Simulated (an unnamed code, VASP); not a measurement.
# MoS2 in VASP and in the unnamed code

```xyz
9
Lattice="3.2170 0.0000 0.0000 -1.6085 2.7860 0.0000 0.0000 0.0000 22.5382" Properties=species:S:1:pos:R:3 pbc="T T T"
Mo    0.0000    0.0000    0.0050
Mo    1.6085    0.9287    7.5177
Mo    0.0000    1.8574   15.0304
S     0.0000    1.8574    5.9396
S     1.6085    0.9287    1.5832
S     0.0000    0.0000   13.4523
S     0.0000    1.8574    9.0959
S     1.6085    0.9287   20.9650
S     0.0000    0.0000   16.6086
```

Change from the starting cell: equal strain along all axes, cell held, atoms relaxed: +1.0 %.

Alike in both runs: task relaxation of the atoms; functional PBE; k mesh 12 × 12 × 2; occupations gaussian, width 0.02 eV; no spin polarisation.

|  | VASP | unnamed code |
| --- | --- | --- |
| version | VASP 6.6.1 | unnamed code |
| potentials or method | VASP PAW PBE potentials, release 64 (Mo_sv, S) | scalar-relativistic, plane waves, PAW |
| plane-wave cutoff (eV) | 520 | 420 |
| valence electrons in the cell | 78 | 78 |

|  | VASP | unnamed code | unnamed code less VASP |
| --- | --- | --- | --- |
| gap on the k mesh at the Fermi level, each at its own relaxed structure (eV) | 1.25 | 1.24 | -0.010 |

The unnamed code's warnings: stress scf threshold loose.

How long it took:

|  | VASP | unnamed code |
| --- | --- | --- |
| wall time | not given | 93 s |
| run on | 4 cores (one MPI rank each) | 1 thread |
| processor | Intel Xeon 6975P-C (Granite Rapids) | Intel Xeon Platinum 8259CL (Skylake/Cascade Lake) |
| launch command | `mpirun -np 4 vasp_std > vasp.out` | `dft run input.yaml --threads 1 --pin off --max-ram 2560MiB --backend cpu --events-out ev --progress --plain --runs-dir out` |

Each time is that of a single run on a shared host, so it is rough. The unnamed code's time covers its whole relaxation, of 4 steps. The unnamed code was a development build.
